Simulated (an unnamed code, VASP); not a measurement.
# One calculation of Be2H, two programs

```
Be H
1.0
     3.49100   -0.56368   -0.83829
    -1.68159    3.61192    0.41656
    -0.68191   -0.80939    3.75350
Be H
4 2
Direct
  0.00608 0.93040 0.08517
  0.57929 0.63907 0.44208
  0.36334 0.96805 0.68205
  0.79032 0.25950 0.32533
  0.40301 0.59543 0.73771
  0.96634 0.30302 0.02956
```

Alike in both runs: functional PBE; k mesh 6 × 6 × 4; occupations gaussian, width 0.1 eV; no spin polarisation.

The unnamed code relaxed the structure, and its values are those at the end. VASP's run is a single point on that final structure, the one shown.

|  | VASP | unnamed code |
| --- | --- | --- |
| version | VASP 6.6.1 | unnamed code |
| potentials or method | VASP PAW PBE potentials, release 64 (Be, H) | scalar-relativistic, plane waves, PAW |
| plane-wave cutoff (eV) | 520 | 420 |
| valence electrons in the cell | 10 | 10 |

```tsv
	VASP	unnamed code	unnamed code less VASP
gap on the k mesh at the Fermi level (eV)	none	none	-
pressure (GPa)	0.1	0.0	-0.04
rms of the force components (eV/Å)	0.007	0.003	-0.0041
```

A gap of «none» marks a metal or a gap that the smearing closes.

The k mesh is coarse, so the values compare programs but aren't converged.

How long it took:

|  | unnamed code | VASP |
| --- | --- | --- |
| wall time | 212 s | not given |
| run on | 1 thread | 1 core |
| processor | Arm Neoverse V2 | Intel Xeon Platinum 8488C (Sapphire Rapids) |
| launch command | `dft run input.yaml --threads 1 --pin off --max-ram 2560MiB --backend cpu --events-out ev --progress --plain --runs-dir out` | `mpirun -np 1 vasp_std > vasp.out` |

Each time is that of a single run on a host shared with other jobs, which can slow it. The unnamed code's time covers its whole relaxation, of 39 steps. The unnamed code was a development build.
